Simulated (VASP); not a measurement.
# Tl (P6_3/mmc) in VASP: notebook

Runs on Tl. Level: r2SCAN. Tasks: single point.

Program: VASP 6.6.1. These are calculated values, not measurements. Logs are shortened: lines on timing, memory, paths and dates and some standing lists are left out, and cuts for length are marked.

## Step 1: The cell of the first run

Symmetry: P6_3/mmc, No. 194, hexagonal system. The conventional cell has a = 3.595 Å, b = 3.595 Å, c = 5.391 Å, α = 90.00°, β = 90.00°, γ = 120.00°. Within 4.5 Å of Tl (site symmetry -6m2) lie 12 Tl at 3.40 to 3.59 Å.

## Step 2: Single point, r2SCAN

Input file POSCAR:

```
Tl
1.0
    3.5949929164      0.0000000000      0.0000000000
   -1.7974964582      3.1133551920      0.0000000000
    0.0000000000      0.0000000000      5.3905776402
Tl
2
Direct
    0.3333333333      0.6666666667      0.2500000000
    0.6666666667      0.3333333333      0.7500000000
```

Input file INCAR.step1:

```
SYSTEM = Tl
ALGO = Normal
EDIFF = 1E-4
ENCUT = 520
GGA = PE
ISMEAR = 0
LASPH = .TRUE.
LCHARG = .FALSE.
LREAL = .FALSE.
LWAVE = .TRUE.
NBANDS = 20
NELM = 100
PREC = Accurate
SIGMA = 0.1
```

Input file INCAR.step2:

```
SYSTEM = Tl
ALGO = Normal
EDIFF = 1E-6
ENCUT = 520
ISIF = 2
ISMEAR = 0
ISTART = 1
LASPH = .TRUE.
LCHARG = .TRUE.
LELF = .TRUE.
LMIXTAU = .TRUE.
LREAL = .FALSE.
LVHAR = .TRUE.
LWAVE = .FALSE.
METAGGA = R2SCAN
NBANDS = 20
NELM = 100
PREC = Accurate
SIGMA = 0.1
```

Input file KPOINTS:

```
k-points
0
G
  12 12 8
  0 0 0
```

Potentials or basis: VASP PAW PBE potentials, release 64 (Tl_d).

Started as:

```sh
> cat potpaw_PBE.64/Tl_d/POTCAR > POTCAR
> cp INCAR.step1 INCAR
> mpirun -np 1 vasp_std > vasp.out
> cp INCAR.step2 INCAR
> mpirun -np 1 vasp_std > vasp.out
```

OUTCAR:

```text
SYSTEM = Tl
   EDIFF = 1E-6
   ENCUT = 520
   ISIF = 2
   ISMEAR = 0
   ISTART = 1
   LASPH = .TRUE.
   LREAL = .FALSE.
   METAGGA = R2SCAN
   NELM = 100
   PREC = Accurate

 ion  position               nearest neighbor table
   1  0.333  0.667  0.250-   2 3.40   2 3.40   2 3.40   2 3.40   2 3.40   2 3.40
   2  0.667  0.333  0.750-   1 3.40   1 3.40   1 3.40   1 3.40   1 3.40   1 3.40

  LATTYP: Found a hexagonal cell.
 ALAT       =     3.5949929164
 C/A-ratio  =     1.4994682230

  Lattice vectors:

 A1 = (   3.5949929164,   0.0000000000,   0.0000000000)
 A2 = (  -1.7974964582,   3.1133551920,   0.0000000000)
 A3 = (   0.0000000000,   0.0000000000,   5.3905776402)

Analysis of symmetry for initial positions (statically):
=====================================================================
 Subroutine PRICEL returns:
 Original cell was already a primitive cell.

 Routine SETGRP: Setting up the symmetry group for a
 hexagonal supercell.

 Subroutine GETGRP returns: Found 24 space group operations
 (whereof 12 operations were pure point group operations)
 out of a pool of 24 trial point group operations.

The static configuration has the point symmetry D_3d.
 The point group associated with its full space group is D_6h.

Analysis of symmetry for dynamics (positions and initial velocities):
=====================================================================
 Subroutine PRICEL returns:
 Original cell was already a primitive cell.

 Routine SETGRP: Setting up the symmetry group for a
 hexagonal supercell.

 Subroutine GETGRP returns: Found 24 space group operations
 (whereof 12 operations were pure point group operations)
 out of a pool of 24 trial point group operations.

The dynamic configuration has the point symmetry D_3d.
 The point group associated with its full space group is D_6h.

 Subroutine INISYM returns: Found 24 space group operations
 (whereof 12 operations are pure point group operations),
 and found     1 'primitive' translations

----------------------------------------------------------------------------------------

                                     Primitive cell

  volume of cell :      60.3340

  direct lattice vectors                    reciprocal lattice vectors
     3.594992916  0.000000000  0.000000000     0.278164665  0.160598444  0.000000000
    -1.797496458  3.113355192  0.000000000     0.000000000  0.321196888  0.000000000
     0.000000000  0.000000000  5.390577640     0.000000000  0.000000000  0.185508876

  length of vectors
[... 81 lines left out ...]
   NELM   =    100;   NELMIN=  2; NELMDL=  0     # of ELM steps
   EDIFF  = 0.1E-05   stopping-criterion for ELM
   LREAL  =      F    real-space projection
   EDIFFG = 0.1E-04   stopping-criterion for IOM
   NSW    =      0    number of steps for IOM
   IBRION =     -1    ionic relax: 0-MD 1-quasi-New 2-CG
   NFREE  =      0    steps in history (QN), initial steepest desc. (CG)
   ISIF   =      2    stress and relaxation
   ISYM   =      2    0-nonsym 1-usesym 2-fastsym
   POTIM  = 0.5000    time-step for ionic-motion
   TEBEG  =    0.0;   TEEND  =   0.0 temperature during run
   PSTRESS=    0.0 pullay stress
   NELECT =      26.0000    total number of electrons
   NUPDOWN=      -1.0000    fix difference up-down
   EMIN   =  10.00;   EMAX   =-10.00  energy-range for DOS
   EFERMI =   0.00;   METHOD = LEGACY
   ISMEAR =     0;   SIGMA  =   0.10  broadening in eV -4-tet -1-fermi 0-gaus
   EFERMI_NEDOS =   21; number of points for ismear=-14 and -15
   IALGO  =     38    algorithm
   IMIX   =      4    mixing-type and parameters
     AMIX     =   0.40;   BMIX     =  1.00
     AMIX_MAG =   1.60;   BMIX_MAG =  1.00
  volume/ion in A,a.u.               =      30.17       203.58
  Fermi-wavevector in a.u.,A,eV,Ry     =   1.236551  2.336742 20.804093  1.529058
  Thomas-Fermi vector in A             =   2.371155
   LORBIT       =      0    0 simple, 1 ext, 2 COOP (PROOUT), +10 PAW based schemes
   METAGGA = R2SCAN    functional components
   LHFCALC =     F    Hartree Fock is set to
   AEXX    =    0.0000 exact exchange contribution
   IVDW    =     0    specifies the selected vdW correction
   LEPSILON=     F    determine dielectric tensor
   LRPA    =     F    only Hartree local field effects (RPA)
 non-spin polarized calculation
 Gauss-broadening in eV      SIGMA  =   0.10
  energy-cutoff  :      520.00
  volume of cell :       60.33
 maximum number of plane-waves:      1652
 NGX is ok and might be reduce to    28
   NGX = 13   NGY = 13   NGZ = 21

 number of electron      26.0000006 magnetization

 Free energy of the ion-electron system (eV)
  ---------------------------------------------------
  ext. energy  EPLUGINS =         0.00000000
  ---------------------------------------------------
  free energy    TOTEN  =      -106.35617996 eV

  energy without entropy =     -106.35391388  energy(sigma->0) =     -106.35504692

 E-fermi :   6.0246     XC(G=0): -10.5227

 val. band max:        5.9996886763   @ k =   0.2500   0.2500   0.2500
 cond. band min:       6.0549913104   @ k =   0.3333   0.3333   0.2500
 fundamental gap:      0.0553026341
 Fermi energy:         6.0245935409

 k-point     1 :       0.0000    0.0000    0.0000
  band No.  band energies     occupation
      1      -6.2782      2.00000
      2      -6.0634      2.00000
      3      -6.0634      2.00000
      4      -6.0405      2.00000
      5      -6.0405      2.00000
      6      -6.0279      2.00000
[... 541 lines left out ...]
     19      14.4873      0.00000
     20      16.1805      0.00000

 [... further k-points ...]

------------------------ aborting loop because EDIFF is reached ----------------------------------------

  FORCE on cell =-STRESS in cart. coord.  units (eV):
  Direction    XX          YY          ZZ          XY          YZ          ZX
  --------------------------------------------------------------------------------------
  -------------------------------------------------------------------------------------
  Total       -0.0154691     -0.0154691      0.0088700      0.0000000     -0.0000000      0.0000000
  in kB       -0.4107831     -0.4107831      0.2355444      0.0000000     -0.0000000      0.0000000
  external PRESSURE =      -0.1953406 kB  Pullay stress =       0.0000000 kB

 VOLUME and BASIS-vectors are now :
 -----------------------------------------------------------------------------
  energy-cutoff  :      520.00
  volume of cell :       60.33
      direct lattice vectors                 reciprocal lattice vectors
     3.594992916  0.000000000  0.000000000     0.278164665  0.160598444  0.000000000
    -1.797496458  3.113355192  0.000000000     0.000000000  0.321196888  0.000000000
     0.000000000  0.000000000  5.390577640     0.000000000  0.000000000  0.185508876

 POSITION                                       TOTAL-FORCE (eV/Angst)
 -----------------------------------------------------------------------------------
     -0.00000      2.07557      1.34764        -0.000000      0.000000      0.000000
      1.79750      1.03779      4.04293         0.000000      0.000000      0.000000
 -----------------------------------------------------------------------------------
    total drift:                                0.000000     -0.000000      0.000000

  FREE ENERGIE OF THE ION-ELECTRON SYSTEM (eV)
  ---------------------------------------------------
  free  energy   TOTEN  =      -106.3561799621 eV

  energy  without entropy=     -106.3539138776  energy(sigma->0) =     -106.35504692
```

OSZICAR.step1:

```text
N       E                     dE             d eps       ncg     rms          rms(c)
DAV:   1     0.131515206827E+03    0.13152E+03   -0.14066E+04  3840   0.122E+03
DAV:   2    -0.184506599360E+01   -0.13336E+03   -0.13075E+03  4168   0.275E+02
DAV:   3    -0.447357213308E+01   -0.26285E+01   -0.26209E+01  4348   0.335E+01
DAV:   4    -0.449033504318E+01   -0.16763E-01   -0.16762E-01  4004   0.289E+00
DAV:   5    -0.449058224256E+01   -0.24720E-03   -0.24720E-03  4208   0.348E-01    0.265E+00
DAV:   6    -0.445061856789E+01    0.39964E-01   -0.69345E-02  3960   0.200E+00    0.189E+00
DAV:   7    -0.444383726606E+01    0.67813E-02   -0.29520E-02  4136   0.131E+00    0.687E-01
DAV:   8    -0.444338576805E+01    0.45150E-03   -0.22032E-03  3932   0.344E-01    0.361E-02
DAV:   9    -0.444339255330E+01   -0.67853E-05   -0.15953E-05  2092   0.344E-02
   1 F= -.44433926E+01 E0= -.44422394E+01  d E =-.230631E-02
```

Run time: 4.6 min. Hardware: 1 thread of Intel Xeon Platinum 8488C (Sapphire Rapids), shared host; peak memory 0.24 GiB.

Results:

```
Free energy            : -106.3562 eV
Pressure               : 0.0 GPa
Band gap on the k mesh : zero (bands 13 and 14 overlap by 6.36 eV)
```

Levels at points of the mesh, in eV from the Fermi level:
| k point | band 11 | band 12 | band 13 | band 14 | band 15 | band 16 |
| --- | --- | --- | --- | --- | --- | --- |
| (0.00, 0.00, 0.00) | -10.13 | -4.80 | -2.49 | 7.06 | 7.06 | 9.29 |
| (0.50, 0.00, 0.00) | -6.31 | -5.04 | -0.47 | 1.01 | 1.42 | 3.34 |
| (0.00, 0.00, 0.50) | -8.60 | -8.60 | 4.19 | 4.19 | 8.15 | 8.15 |
| (0.50, 0.00, 0.50) | -5.17 | -5.17 | -2.17 | -2.17 | 5.17 | 5.17 |

Caveat: the PAW data sets were made with another functional, which shifts forces and pressure a little; spin-orbit coupling is left out, which moves the levels of the heavy elements.

## Step 3: Single point, r2SCAN

POSCAR is that of step 2.

Input file INCAR.step1:

```
PREC = Accurate ; ENCUT = 520
ISMEAR = 0 ; SIGMA = 0.1
LREAL = False ; LASPH = True
NELM = 80 ; NBANDS = 20
GGA = PE ; ALGO = Normal
EDIFF = 1E-4 ; LWAVE = True
LCHARG = False
```

Input file INCAR.step2:

```
PREC = Accurate ; ENCUT = 520
EDIFF = 1E-6 ; ISMEAR = 0
SIGMA = 0.1 ; LREAL = False
LASPH = True ; NELM = 80
ALGO = Normal ; ISIF = 2
LWAVE = False ; LCHARG = False
METAGGA = R2SCAN ; LMIXTAU = True
NBANDS = 20 ; ISTART = 1
```

Input file KPOINTS:

```
regular mesh
0
Gamma
  12 12 8
```

Potentials or basis: VASP PAW PBE potentials, release 64 (Tl_d).

Started as:

```sh
> cat potpaw_PBE.64/Tl_d/POTCAR > POTCAR
> cp INCAR.step1 INCAR
> mpirun -np 1 vasp_std > vasp.out
> cp INCAR.step2 INCAR
> mpirun -np 1 vasp_std > vasp.out
```

OUTCAR:

```text
PREC = Accurate
   ENCUT = 520
   EDIFF = 1E-6
   ISMEAR = 0
   LREAL = False
   LASPH = True
   NELM = 80
   ISIF = 2
   METAGGA = R2SCAN
   ISTART = 1

 ion  position               nearest neighbor table
   1  0.333  0.667  0.250-   2 3.40   2 3.40   2 3.40   2 3.40   2 3.40   2 3.40
   2  0.667  0.333  0.750-   1 3.40   1 3.40   1 3.40   1 3.40   1 3.40   1 3.40

  LATTYP: Found a hexagonal cell.
 ALAT       =     3.5949929164
 C/A-ratio  =     1.4994682230

  Lattice vectors:

 A1 = (   3.5949929164,   0.0000000000,   0.0000000000)
 A2 = (  -1.7974964582,   3.1133551920,   0.0000000000)
 A3 = (   0.0000000000,   0.0000000000,   5.3905776402)

Analysis of symmetry for initial positions (statically):
=====================================================================
 Subroutine PRICEL returns:
 Original cell was already a primitive cell.

 Routine SETGRP: Setting up the symmetry group for a
 hexagonal supercell.

 Subroutine GETGRP returns: Found 24 space group operations
 (whereof 12 operations were pure point group operations)
 out of a pool of 24 trial point group operations.

The static configuration has the point symmetry D_3d.
 The point group associated with its full space group is D_6h.

Analysis of symmetry for dynamics (positions and initial velocities):
=====================================================================
 Subroutine PRICEL returns:
 Original cell was already a primitive cell.

 Routine SETGRP: Setting up the symmetry group for a
 hexagonal supercell.

 Subroutine GETGRP returns: Found 24 space group operations
 (whereof 12 operations were pure point group operations)
 out of a pool of 24 trial point group operations.

The dynamic configuration has the point symmetry D_3d.
 The point group associated with its full space group is D_6h.

 Subroutine INISYM returns: Found 24 space group operations
 (whereof 12 operations are pure point group operations),
 and found     1 'primitive' translations

[... 110 lines left out ...]
   EFERMI_NEDOS =   21; number of points for ismear=-14 and -15
   IALGO  =     38    algorithm
   IMIX   =      4    mixing-type and parameters
     AMIX     =   0.40;   BMIX     =  1.00
     AMIX_MAG =   1.60;   BMIX_MAG =  1.00
  volume/ion in A,a.u.               =      30.17       203.58
  Fermi-wavevector in a.u.,A,eV,Ry     =   1.236551  2.336742 20.804093  1.529058
  Thomas-Fermi vector in A             =   2.371155
   LORBIT       =      0    0 simple, 1 ext, 2 COOP (PROOUT), +10 PAW based schemes
   METAGGA = R2SCAN    functional components
   LHFCALC =     F    Hartree Fock is set to
   AEXX    =    0.0000 exact exchange contribution
   IVDW    =     0    specifies the selected vdW correction
   LEPSILON=     F    determine dielectric tensor
   LRPA    =     F    only Hartree local field effects (RPA)
 non-spin polarized calculation
 Gauss-broadening in eV      SIGMA  =   0.10
  energy-cutoff  :      520.00
  volume of cell :       60.33
 maximum number of plane-waves:      1652
 NGX is ok and might be reduce to    28
   NGX = 13   NGY = 13   NGZ = 21

 number of electron      26.0000006 magnetization

 Free energy of the ion-electron system (eV)
  ---------------------------------------------------
  ext. energy  EPLUGINS =         0.00000000
  ---------------------------------------------------
  free energy    TOTEN  =      -106.35617996 eV

  energy without entropy =     -106.35391388  energy(sigma->0) =     -106.35504692

 E-fermi :   6.0246     XC(G=0): -10.5227

 val. band max:        5.9996886763   @ k =   0.2500   0.2500   0.2500
 cond. band min:       6.0549913104   @ k =   0.3333   0.3333   0.2500
 fundamental gap:      0.0553026341
 Fermi energy:         6.0245935409

 k-point     1 :       0.0000    0.0000    0.0000
  band No.  band energies     occupation
      1      -6.2782      2.00000
      2      -6.0634      2.00000
      3      -6.0634      2.00000
      4      -6.0405      2.00000
      5      -6.0405      2.00000
      6      -6.0279      2.00000
[... 541 lines left out ...]
     19      14.4873      0.00000
     20      16.1805      0.00000

 [... further k-points ...]

------------------------ aborting loop because EDIFF is reached ----------------------------------------

  FORCE on cell =-STRESS in cart. coord.  units (eV):
  Direction    XX          YY          ZZ          XY          YZ          ZX
  --------------------------------------------------------------------------------------
  -------------------------------------------------------------------------------------
  Total       -0.0154691     -0.0154691      0.0088700      0.0000000     -0.0000000      0.0000000
  in kB       -0.4107831     -0.4107831      0.2355444      0.0000000     -0.0000000      0.0000000
  external PRESSURE =      -0.1953406 kB  Pullay stress =       0.0000000 kB

 VOLUME and BASIS-vectors are now :
 -----------------------------------------------------------------------------
  energy-cutoff  :      520.00
  volume of cell :       60.33
      direct lattice vectors                 reciprocal lattice vectors
     3.594992916  0.000000000  0.000000000     0.278164665  0.160598444  0.000000000
    -1.797496458  3.113355192  0.000000000     0.000000000  0.321196888  0.000000000
     0.000000000  0.000000000  5.390577640     0.000000000  0.000000000  0.185508876

 POSITION                                       TOTAL-FORCE (eV/Angst)
 -----------------------------------------------------------------------------------
     -0.00000      2.07557      1.34764        -0.000000      0.000000      0.000000
      1.79750      1.03779      4.04293         0.000000      0.000000      0.000000
 -----------------------------------------------------------------------------------
    total drift:                                0.000000     -0.000000      0.000000

  FREE ENERGIE OF THE ION-ELECTRON SYSTEM (eV)
  ---------------------------------------------------
  free  energy   TOTEN  =      -106.3561799621 eV

  energy  without entropy=     -106.3539138776  energy(sigma->0) =     -106.35504692
```

OUTCAR.step1:

```text
PREC = Accurate
   ENCUT = 520
   ISMEAR = 0
   LREAL = False
   LASPH = True
[... 777 lines left out ...]
     -0.00000      2.07557      1.34764        -0.000000      0.000000      0.000000
      1.79750      1.03779      4.04293         0.000000     -0.000000      0.000000
 -----------------------------------------------------------------------------------
    total drift:                                0.000000     -0.000000      0.000000

  FREE ENERGIE OF THE ION-ELECTRON SYSTEM (eV)
  ---------------------------------------------------
  free  energy   TOTEN  =        -4.4433925533 eV

  energy  without entropy=       -4.4410862449  energy(sigma->0) =       -4.44223940
```

It took 6 min on 1 thread of Intel Xeon Platinum 8488C (Sapphire Rapids), shared host; peak memory 0.24 GiB.

What came out:

| Item | Value |
| --- | --- |
| Free energy | -106.3562 eV |
| Pressure | 0.0 GPa |
| Band gap on the k mesh | zero (bands 13 and 14 overlap by 6.36 eV) |

Levels at points of the mesh, in eV from the Fermi level:
```csv
k point,band 11,band 12,band 13,band 14,band 15,band 16
"(0.00, 0.00, 0.00)",-10.13,-4.80,-2.49,7.06,7.06,9.29
"(0.50, 0.00, 0.00)",-6.31,-5.04,-0.47,1.01,1.42,3.34
"(0.00, 0.00, 0.50)",-8.60,-8.60,4.19,4.19,8.15,8.15
"(0.50, 0.00, 0.50)",-5.17,-5.17,-2.17,-2.17,5.17,5.17
```

Caveat: the PAW data sets were made with another functional, which shifts forces and pressure a little; spin-orbit coupling is left out, which moves the levels of the heavy elements.

The gap in the log of VASP goes by the Fermi energy; the results here count the filled bands.